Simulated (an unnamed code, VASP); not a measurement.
**ZrAl2N3: VASP beside the unnamed code**

```xyz
12
Lattice="3.2806 0.0000 0.0000 -1.6403 2.8411 0.0000 0.0000 0.0000 16.9531" Properties=species:S:1:pos:R:3 pbc="T T T"
Zr    1.6403    0.9470    2.8255
Zr    1.6403    0.9470   14.1276
Al    0.0000    1.8941    0.0000
Al    0.0000    1.8941    5.6510
Al    0.0000    1.8941   11.3021
Al    1.6403    0.9470    8.4766
N     0.0000    0.0000   15.5404
N     0.0000    0.0000    4.2383
N     0.0000    0.0000    9.8893
N     0.0000    0.0000    1.4128
N     0.0000    0.0000    7.0638
N     0.0000    0.0000   12.7148
```

Alike in both runs: task relaxation of cell and atoms; functional PBE; k mesh 6 × 6 × 1; occupations gaussian, width 0.1 eV; no spin polarisation.

```csv
,VASP,unnamed code
version,VASP 6.6.1,unnamed code
potentials or method,"VASP PAW PBE potentials, release 64 (Zr_sv, Al, N), cutoff 600 eV","scalar-relativistic, plane waves, PAW"
valence electrons in the cell,66,66
```

|  | VASP | unnamed code | unnamed code less VASP |
| --- | --- | --- | --- |
| gap on the k mesh at the Fermi level, each at its own relaxed structure (eV) | none | none | - |
| relaxed volume (Å³/atom) | 10.10 | 10.11 | +0.004 |
| relaxed cell length with the largest relative difference (Å) | 2.974 | 2.975 | +0.0008 |

A gap of «none» marks a metal or a gap that the smearing closes.

The k mesh is coarse, so the values compare programs but aren't converged. Noted on VASP's run: the volume moved by over 15 %.

Run times:

|  | VASP | unnamed code |
| --- | --- | --- |
| wall time | not given | 51 s |
| run on | 1 core | 1 thread |
| processor | AMD EPYC 9R45 (Zen 5) | Intel Xeon Platinum 8259CL (Skylake/Cascade Lake) |
| launch command | `mpirun -np 1 vasp_std > vasp.out` | `dft run input.yaml --threads 1 --pin off --max-ram 2560MiB --backend cpu --events-out ev --progress --plain --runs-dir out` |

Each time is that of a single run on a shared host, so it is rough. The unnamed code's time covers its whole relaxation, of 10 steps. The unnamed code was a development build.
